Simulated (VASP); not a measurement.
# B in VASP: single point with PBE

Aim: the single point of B with PBE.

Everything below comes from runs of VASP 6.6.1. Logs are shortened: lines on timing, memory, paths and dates and some standing lists are left out, and cuts for length are marked.

**1. The cell of the first run**

The cell holds a slab with vacuum, 1 atom: a = 3.840 Å, b = 5.431 Å, c = 25.760 Å, α = 90.00°, β = 90.00°, γ = 90.00°.

**2. Single point, PBE, collinear spin**

File INCAR:

```
SYSTEM = B
ALGO = Normal ; DIPOL = 0.5 0.5 0.584
EDIFF = 1E-6 ; ENCUT = 420
GGA = PE ; GGA_COMPAT = .False.
IDIPOL = 3 ; ISIF = 2
ISMEAR = 0 ; ISPIN = 2
LASPH = .True. ; LCHARG = .True.
LDIPOL = .True. ; LELF = .True.
LORBIT = 11 ; LREAL = .False.
LVACPOTAV = .True. ; LVHAR = .True.
LWAVE = .False. ; MAGMOM = 1
NBANDS = 12 ; NELM = 200
NELMDL = -8 ; PREC = Accurate
SIGMA = 0.1
```

File KPOINTS:

```
k-points
0
Gamma
  7 5 1
  0 0 0
```

File POSCAR:

```
B
1.0
    3.8402545000      0.0000000000      0.0000000000
    0.0000000000      5.4309400000      0.0000000000
    0.0000000000      0.0000000000     25.7603818893
B
1
Direct
    0.0000000000     -0.0404894485      0.5840139384
```

Potentials or basis: VASP PAW PBE potentials, release 64 (B).

Started as:

```bash
$ cat potpaw_PBE.64/B/POTCAR > POTCAR
$ mpirun -np 1 vasp_std > vasp.out
```

OUTCAR:

```text
SYSTEM = B
   EDIFF = 1E-6
   ENCUT = 420
   GGA = PE
   ISIF = 2
   ISMEAR = 0
   ISPIN = 2
   LASPH = .True.
   LORBIT = 11
   LREAL = .False.
   NELM = 200
   NELMDL = -8
   PREC = Accurate

 ion  position               nearest neighbor table
   1  0.000  0.960  0.584-

  LATTYP: Found a simple orthorhombic cell.
 ALAT       =     3.8402545000
 B/A-ratio  =     1.4142135632
 C/A-ratio  =     6.7079882048

  Lattice vectors:

 A1 = (   3.8402545000,   0.0000000000,   0.0000000000)
 A2 = (   0.0000000000,   5.4309400000,   0.0000000000)
 A3 = (   0.0000000000,   0.0000000000,  25.7603818893)

Analysis of symmetry for initial positions (statically):
=====================================================================
 Subroutine PRICEL returns:
 Original cell was already a primitive cell.

 Routine SETGRP: Setting up the symmetry group for a
 simple orthorhombic supercell.

 Subroutine GETGRP returns: Found  8 space group operations
 (whereof  2 operations were pure point group operations)
 out of a pool of  8 trial point group operations.

The static configuration has the point symmetry C_1h.
 The point group associated with its full space group is D_2h.

Analysis of symmetry for dynamics (positions and initial velocities):
=====================================================================
 Subroutine PRICEL returns:
 Original cell was already a primitive cell.

 Routine SETGRP: Setting up the symmetry group for a
 simple orthorhombic supercell.

 Subroutine GETGRP returns: Found  8 space group operations
 (whereof  2 operations were pure point group operations)
 out of a pool of  8 trial point group operations.

The dynamic configuration has the point symmetry C_1h.
 The point group associated with its full space group is D_2h.

Analysis of structural, dynamic, and magnetic symmetry:
=====================================================================
 Subroutine PRICEL returns:
 Original cell was already a primitive cell.

 Routine SETGRP: Setting up the symmetry group for a
 simple orthorhombic supercell.

 Subroutine GETGRP returns: Found  8 space group operations
 (whereof  2 operations were pure point group operations)
 out of a pool of  8 trial point group operations.

The overall configuration has the point symmetry C_1h.
 The point group associated with its full space group is D_2h.

 Subroutine INISYM returns: Found  8 space group operations
 (whereof  2 operations are pure point group operations),
 and found     1 'primitive' translations

----------------------------------------------------------------------------------------

[... 124 lines left out ...]
  ext. energy  EPLUGINS =         0.00000000
  ---------------------------------------------------
  free energy    TOTEN  =        -0.66514743 eV

  energy without entropy =       -0.64947358  energy(sigma->0) =       -0.65731050

 E-fermi :  -3.9548     XC(G=0):  -0.8587

 val. band max:       -3.9564592646   @ k =   0.1429   0.2000   0.0000
 cond. band min:      -3.9177154041   @ k =   0.1429   0.4000   0.0000
 fundamental gap:      0.0387438605
 Fermi energy:        -3.9547903615

 spin component 1

 k-point     1 :       0.0000    0.0000    0.0000
  band No.  band energies     occupation
      1     -10.0110      1.00000
      2      -4.0596      0.93086
      3      -3.7593      0.00284
      4      -2.9162      0.00000
      5      -0.4651      0.00000
      6      -0.0236      0.00000
      7       0.3052      0.00000
      8       0.7832      0.00000
      9       0.8663      0.00000
     10       1.7485      0.00000
     11       1.9498      0.00000
     12       2.9941      0.00000
[... 151 lines left out ...]
 k-point    12 :       0.4286    0.4000    0.0000
  band No.  band energies     occupation
      1      -9.4861      1.00000
      2      -4.6623      1.00000
      3      -3.6469      0.00001
      4      -3.5798      0.00000
      5       1.7768      0.00000
      6       2.2598      0.00000
      7       2.5951      0.00000
      8       3.0243      0.00000
      9       3.0614      0.00000
     10       3.2392      0.00000
     11       3.4347      0.00000
     12       3.6718      0.00000
 Fermi energy:        -3.9547903615

 spin component 2

 k-point     1 :       0.0000    0.0000    0.0000
  band No.  band energies     occupation
      1      -8.8887      1.00000
      2      -3.2207      0.00000
      3      -3.0064      0.00000
      4      -1.3143      0.00000
      5      -0.0742      0.00000
      6       0.2141      0.00000
      7       0.2618      0.00000
      8       0.9280      0.00000
      9       0.9388      0.00000
     10       1.9152      0.00000
     11       2.0406      0.00000
     12       3.0920      0.00000
[... 151 lines left out ...]
 k-point    12 :       0.4286    0.4000    0.0000
  band No.  band energies     occupation
      1      -8.3567      1.00000
      2      -3.2211      0.00000
      3      -2.9352      0.00000
      4      -2.6930      0.00000
      5       2.1628      0.00000
      6       2.6891      0.00000
      7       2.8003      0.00000
      8       3.1706      0.00000
      9       3.2436      0.00000
     10       3.5173      0.00000
     11       3.7521      0.00000
     12       3.8051      0.00000

------------------------ aborting loop because EDIFF is reached ----------------------------------------

  FORCE on cell =-STRESS in cart. coord.  units (eV):
  Direction    XX          YY          ZZ          XY          YZ          ZX
  --------------------------------------------------------------------------------------
  -------------------------------------------------------------------------------------
  Total       -1.2056956     -0.1425318     -0.0026945      0.0000000      0.0000000      0.0000000
  in kB       -3.5955137     -0.4250452     -0.0080353      0.0000000      0.0000000      0.0000000
  external PRESSURE =      -1.3428648 kB  Pullay stress =       0.0000000 kB

 VOLUME and BASIS-vectors are now :
 -----------------------------------------------------------------------------
  energy-cutoff  :      420.00
  volume of cell :      537.26
      direct lattice vectors                 reciprocal lattice vectors
     3.840254500  0.000000000  0.000000000     0.260399408  0.000000000  0.000000000
     0.000000000  5.430940000  0.000000000     0.000000000  0.184130187  0.000000000
     0.000000000  0.000000000 25.760381889     0.000000000  0.000000000  0.038819300

 POSITION                                       TOTAL-FORCE (eV/Angst)
 -----------------------------------------------------------------------------------
      0.00000      5.21104     15.04442         0.000000      0.000000      0.000000
 -----------------------------------------------------------------------------------
    total drift:                               -0.000000     -0.000004      0.000010

  FREE ENERGIE OF THE ION-ELECTRON SYSTEM (eV)
  ---------------------------------------------------
  free  energy   TOTEN  =        -0.6651474275 eV

  energy  without entropy=       -0.6494735751  energy(sigma->0) =       -0.65731050

 vacuum level on the upper side and lower side of the slab         0.199         0.199

 total charge

# of ion       s       p       d       tot
------------------------------------------
    1        0.950   0.377   0.000   1.327

 magnetization (x)

# of ion       s       p       d       tot
------------------------------------------
    1        0.019   0.376   0.000   0.394
```

Run time: 5.9 min. Hardware: 1 thread of Intel Xeon 8481C, shared host; peak memory 0.58 GiB.

What came out:

| Quantity | Value |
| --- | --- |
| Free energy | -0.6651 eV |
| Band gap on the k mesh | zero (filled and empty bands overlap) |
| Net moment | 1.00 μB per cell |
| Site moments | B +0.39 μB |
| Valence electrons inside the program's atomic spheres | B 1.33 |

Levels at points of the mesh, in eV from the Fermi level:
Spin up:
```
           k point  band 1  band 2  band 3  band 4  band 5  band 6  band 7
(0.00, 0.00, 0.00)   -6.06   -0.10    0.20    1.04    3.49    3.93    4.26
```
Spin down:
```csv
k point,band 1,band 2,band 3,band 4,band 5,band 6
"(0.00, 0.00, 0.00)",-4.93,0.73,0.95,2.64,3.88,4.17
```

The gap in the log of VASP goes by the Fermi energy; the results here count the filled bands.